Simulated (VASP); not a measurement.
# BH3W8C8 in VASP: notebook

The runs below take BH3W8C8 through single point, with PBEsol.

Everything below comes from runs of VASP 6.6.1. Logs are shortened: lines on timing, memory, paths and dates and some standing lists are left out, and cuts for length are marked.

## (1) The cell of the first run

The cell holds a slab with vacuum, 20 atoms: a = 5.726 Å, b = 5.726 Å, c = 17.215 Å, α = 90.00°, β = 90.00°, γ = 120.00°.

## (2) Single point, PBEsol

INCAR reads:

```
PREC = Accurate
ENCUT = 520
EDIFF = 1E-6
ISMEAR = -1
SIGMA = 0.15
LREAL = Auto
LASPH = True
NELM = 80
ALGO = Normal
ISIF = 2
LWAVE = False
LCHARG = False
GGA = PS
NBANDS = 91
```

KPOINTS reads:

```
Automatic mesh
0
Gamma
  3 3 1
```

POSCAR reads:

```
BH3W8C8
1.0
    5.7257000000      0.0000000000      0.0000000000
   -2.8628500000      4.9586020000      0.0000000000
    0.0000000000      0.0000000000     17.2151200000
W C B H
8 8 1 3
Direct
    0.0000000000      0.0000000000      0.0580884711
   -0.0155652161      0.0060702593      0.2205677335
    0.0000042654      0.4999997983      0.0580884711
   -0.0113817756      0.4778564603      0.2214913402
    0.4999912674      0.0000000000      0.0580884711
    0.5286283930      0.0173839320      0.2180060319
    0.4999955329      0.4999997983      0.0580884711
    0.4942956744      0.4958655686      0.2244654699
    0.3317664073      0.1701084298      0.1418346198
    0.3372975947      0.1214051864      0.3069220546
    0.3320153127      0.6613759281      0.1407890273
    0.2828814246      0.6673050186      0.3075319835
    0.8398735487      0.1700277619      0.1391218882
    0.8323502210      0.1630499887      0.2926613349
    0.8247486685      0.6618801025      0.1386978424
    0.8657192567      0.7075986336      0.3150079697
    0.1990520932      0.8630255060      0.3478802355
   -0.3351632410      0.4149556669      0.3068988192
    0.5346763476      0.7427900041      0.3284612596
    0.3176412523      1.2889318401      0.3330618665
```

Potentials or basis: VASP PAW PBE potentials, release 64 (W_sv, C, B, H).

The run is started by

```bash
$ cat potpaw_PBE.64/W_sv/POTCAR potpaw_PBE.64/C/POTCAR potpaw_PBE.64/B/POTCAR potpaw_PBE.64/H/POTCAR > POTCAR
$ mpirun -np 1 vasp_std > vasp.out
```

OUTCAR:

```text
PREC = Accurate
   ENCUT = 520
   EDIFF = 1E-6
   ISMEAR = -1
   LREAL = Auto
   LASPH = True
   NELM = 80
   ISIF = 2
   GGA = PS

 ion  position               nearest neighbor table
   1  0.000  0.000  0.058-  13 2.15  15 2.18   9 2.19   2 2.80   5 2.86   7 2.86   3 2.86   3 2.86
                             7 2.86   5 2.86
   2  0.984  0.006  0.221-  14 1.97  13 2.08   9 2.19  16 2.21  15 2.21  10 2.32   6 2.64   4 2.69
                             1 2.80  17 2.83   8 2.86   8 2.87   4 3.04   6 3.08
   3  0.000  0.500  0.058-  13 2.15  15 2.17  11 2.18   4 2.82   7 2.86   5 2.86   1 2.86   1 2.86
                             5 2.86   7 2.86
   4  0.989  0.478  0.221-  14 1.98  13 2.08  12 2.09  11 2.20  15 2.24  16 2.40   6 2.64   2 2.69
                             3 2.82   8 2.85   8 2.88   2 3.04   6 3.09
   5  0.500  0.000  0.058-  13 2.19  11 2.20   9 2.21   6 2.76   1 2.86   3 2.86   7 2.86   7 2.86
                             3 2.86   1 2.86
   6  0.529  0.017  0.218-  14 1.98  13 2.06  10 2.13   9 2.18  11 2.21  12 2.36   4 2.64   2 2.64
                             5 2.76  17 2.77   8 2.85   8 2.89   2 3.08   4 3.09
   7  0.500  0.500  0.058-  15 2.13  11 2.17   9 2.18   3 2.86   5 2.86   1 2.86   1 2.86   5 2.86
                             3 2.86   8 2.86
   8  0.494  0.496  0.224-  18 1.91   9 2.15  11 2.17  20 2.17  15 2.21  10 2.34  12 2.38  16 2.42
                             6 2.85   4 2.85   7 2.86   2 2.86   2 2.87   4 2.88   6 2.89
   9  0.332  0.170  0.142-   8 2.15   6 2.18   7 2.18   1 2.19   2 2.19   5 2.21
  10  0.337  0.121  0.307-  20 1.11  17 1.46   6 2.13   2 2.32   8 2.34
  11  0.332  0.661  0.141-   7 2.17   8 2.17   3 2.18   4 2.20   5 2.20   6 2.21
  12  0.283  0.667  0.308-  19 1.33  17 1.58   4 2.09   6 2.36   8 2.38
  13  0.840  0.170  0.139-   6 2.06   2 2.08   4 2.08   3 2.15   1 2.15   5 2.19
  14  0.832  0.163  0.293-   2 1.97   6 1.98   4 1.98
  15  0.825  0.662  0.139-   7 2.13   3 2.17   1 2.18   8 2.21   2 2.21   4 2.24
  16  0.866  0.708  0.315-  17 1.75   2 2.21   4 2.40   8 2.42
  17  0.199  0.863  0.348-  10 1.46  12 1.58  16 1.75   6 2.77   2 2.83
  18  0.665  0.415  0.307-   8 1.91
  19  0.535  0.743  0.328-  12 1.33
  20  0.318  0.289  0.333-  10 1.11   8 2.17

  LATTYP: Found a hexagonal cell.
 ALAT       =     5.7257000000
 C/A-ratio  =     3.0066402361

  Lattice vectors:

 A1 = (   5.7257000000,   0.0000000000,   0.0000000000)
 A2 = (  -2.8628500000,   4.9586020000,   0.0000000000)
 A3 = (   0.0000000000,   0.0000000000,  17.2151200000)

Analysis of symmetry for initial positions (statically):
=====================================================================
 Subroutine PRICEL returns:
 Original cell was already a primitive cell.

 Routine SETGRP: Setting up the symmetry group for a
 hexagonal supercell.

 Subroutine GETGRP returns: Found  1 space group operations
 (whereof  1 operations were pure point group operations)
[... 144 lines left out ...]
   NUPDOWN=      -1.0000    fix difference up-down
   EMIN   =  10.00;   EMAX   =-10.00  energy-range for DOS
   EFERMI =   0.00;   METHOD = LEGACY
   ISMEAR =    -1;   SIGMA  =   0.15  broadening in eV -4-tet -1-fermi 0-gaus
   EFERMI_NEDOS =   21; number of points for ismear=-14 and -15
   IALGO  =     38    algorithm
   IMIX   =      4    mixing-type and parameters
     AMIX     =   0.40;   BMIX     =  1.00
     AMIX_MAG =   1.60;   BMIX_MAG =  1.00
  volume/ion in A,a.u.               =      24.44       164.92
  Fermi-wavevector in a.u.,A,eV,Ry     =   1.104263  2.086755 16.590908  1.219397
  Thomas-Fermi vector in A             =   2.240733
   LORBIT       =      0    0 simple, 1 ext, 2 COOP (PROOUT), +10 PAW based schemes
   GGA     = PS    functional components
   LHFCALC =     F    Hartree Fock is set to
   AEXX    =    0.0000 exact exchange contribution
   IVDW    =     0    specifies the selected vdW correction
   LEPSILON=     F    determine dielectric tensor
   LRPA    =     F    only Hartree local field effects (RPA)
 non-spin polarized calculation
  energy-cutoff  :      520.00
  volume of cell :      488.76
 maximum number of plane-waves:     13217
 NGX is ok and might be reduce to    42

 number of electron     149.9999993 magnetization

 Free energy of the ion-electron system (eV)
  ---------------------------------------------------
  ext. energy  EPLUGINS =         0.00000000
  ---------------------------------------------------
  free energy    TOTEN  =      -189.61703135 eV

  energy without entropy =     -189.23789387  energy(sigma->0) =     -189.42746261

 E-fermi :   0.8457     XC(G=0):  -6.1753

 val. band max:        0.6874351033   @ k =   0.3333   0.3333   0.0000
 cond. band min:       0.8736373325   @ k =   0.0000   0.0000   0.0000
 fundamental gap:      0.1862022292
 Fermi energy:         0.8457312284

 k-point     1 :       0.0000    0.0000    0.0000
  band No.  band energies     occupation
      1     -73.9140      2.00000
      2     -73.2050      2.00000
      3     -73.1466      2.00000
      4     -73.1331      2.00000
      5     -73.1241      2.00000
      6     -73.0134      2.00000
[... 439 lines left out ...]
     86       3.4009      0.00000
     87       3.4035      0.00000
 [bands above 87 left out]

------------------------ aborting loop because EDIFF is reached ----------------------------------------

  FORCE on cell =-STRESS in cart. coord.  units (eV):
  Direction    XX          YY          ZZ          XY          YZ          ZX
  --------------------------------------------------------------------------------------
  -------------------------------------------------------------------------------------
  Total        4.2507003      5.6547538     -6.9805524     -2.4112652     -2.5927169     -0.8837997
  in kB       13.9339157     18.5364424    -22.8824476     -7.9041953     -8.4989991     -2.8971203
  external PRESSURE =       3.1959702 kB  Pullay stress =       0.0000000 kB

 VOLUME and BASIS-vectors are now :
 -----------------------------------------------------------------------------
  energy-cutoff  :      520.00
  volume of cell :      488.76
      direct lattice vectors                 reciprocal lattice vectors
     5.725700000  0.000000000  0.000000000     0.174651134  0.100834872  0.000000000
    -2.862850000  4.958602000  0.000000000     0.000000000  0.201669745  0.000000000
     0.000000000  0.000000000 17.215120000     0.000000000  0.000000000  0.058088471

 POSITION                                       TOTAL-FORCE (eV/Angst)
 -----------------------------------------------------------------------------------
      0.00000      0.00000      1.00000         0.343358     -0.135274      0.651770
      5.61920      0.03010      3.79710         4.615737     -3.155405      1.752284
     -1.43140      2.47930      1.00000        -0.046617      0.299422      0.661846
      4.29250      2.36950      3.81300         0.193135      5.236442      1.165370
      2.86280      0.00000      1.00000        -0.269093     -0.234605      0.616336
      2.97700      0.08620      3.75300        -4.967729     -3.440911      1.601526
[... 12 lines left out ...]
      0.93490      3.68320      5.65450        -1.823142     -0.992683     -0.584348
      0.99155      1.43270      5.73370        -0.336154      0.203401      0.501120
 -----------------------------------------------------------------------------------
    total drift:                               -0.001569      0.009624      0.005217

  FREE ENERGIE OF THE ION-ELECTRON SYSTEM (eV)
  ---------------------------------------------------
  free  energy   TOTEN  =      -189.6170313543 eV

  energy  without entropy=     -189.2378938705  energy(sigma->0) =     -189.42746261
```

OSZICAR:

```text
N       E                     dE             d eps       ncg     rms          rms(c)
DAV:   1     0.171888038328E+04    0.17189E+04   -0.87249E+04  1078   0.156E+03
DAV:   2    -0.102040521326E+03   -0.18209E+04   -0.17816E+04  1045   0.467E+02
DAV:   3    -0.211126696389E+03   -0.10909E+03   -0.10673E+03  1132   0.112E+02
[... 22 lines left out ...]
DAV:  26    -0.189617012742E+03   -0.22509E-04   -0.11411E-06   692   0.377E-03    0.846E-04
DAV:  27    -0.189617020595E+03   -0.78530E-05   -0.37125E-07   668   0.223E-03    0.526E-04
DAV:  28    -0.189617027009E+03   -0.64145E-05   -0.35941E-07   644   0.141E-03    0.280E-04
DAV:  29    -0.189617030582E+03   -0.35730E-05   -0.30685E-07   644   0.954E-04    0.215E-04
DAV:  30    -0.189617031354E+03   -0.77222E-06   -0.99544E-08   628   0.614E-04
   1 F= -.18961703E+03 E0= -.18942746E+03  d E =-.379137E+00
```

stdout:

```text
POSCAR found type information on POSCAR W C B H
 POSCAR found :  4 types and      20 ions
 scaLAPACK will be used
 -----------------------------------------------------------------------------
|                                                                             |
|                                                                             |
|     You enforced a specific xc type in the INCAR file but a different       |
|     I HOPE YOU KNOW WHAT YOU ARE DOING!                                     |
|                                                                             |
 -----------------------------------------------------------------------------

 LDA part: xc-table for (Slater+PW92), standard interpolation
 POSCAR, INCAR and KPOINTS ok, starting setup
 FFT: planning ... GRIDC
 FFT: planning ... GRID_SOFT
 FFT: planning ... GRID
 WAVECAR not read
 entering main loop
```

It took 31 min on 1 thread of Intel Xeon 8259CL, shared host; peak memory 0.71 GiB.

What came out:

* Free energy: -189.6170 eV
* Largest force: 6.252 eV/Å
* Band gap on the k mesh: zero (bands 75 and 76 overlap by 0.62 eV)

Forces in eV/Å, atoms in the order of the input:
```
W    0.343 -0.135  0.652
W    4.616 -3.155  1.752
W   -0.047  0.299  0.662
W    0.193  5.236  1.165
W   -0.269 -0.235  0.616
W   -4.968 -3.441  1.602
W   -0.218 -0.145  1.143
W   -0.245  0.898  1.006
C    0.187  0.162 -1.518
C   -1.502  3.567 -0.722
C    0.176  0.281 -1.126
C    4.121  1.168  0.485
C   -0.239 -0.122 -2.865
C    0.194  0.095  0.591
C    0.065  0.067 -0.339
C    0.020 -1.440 -1.455
B   -1.613 -4.107 -2.638
H    1.343  1.795  1.071
H   -1.823 -0.993 -0.584
H   -0.336  0.203  0.501
```

Caveat: the k points lie up to 0.42 Å⁻¹ apart, too coarse for converged energies and pressures of a metal; there is no dipole correction, which matters where the two faces differ; the PAW data sets were made with another functional, which shifts forces and pressure a little; spin-orbit coupling is left out, which moves the levels of the heavy elements.

(Continued in part 2 of 3.)

The gap in the log of VASP goes by the Fermi energy; the results here count the filled bands.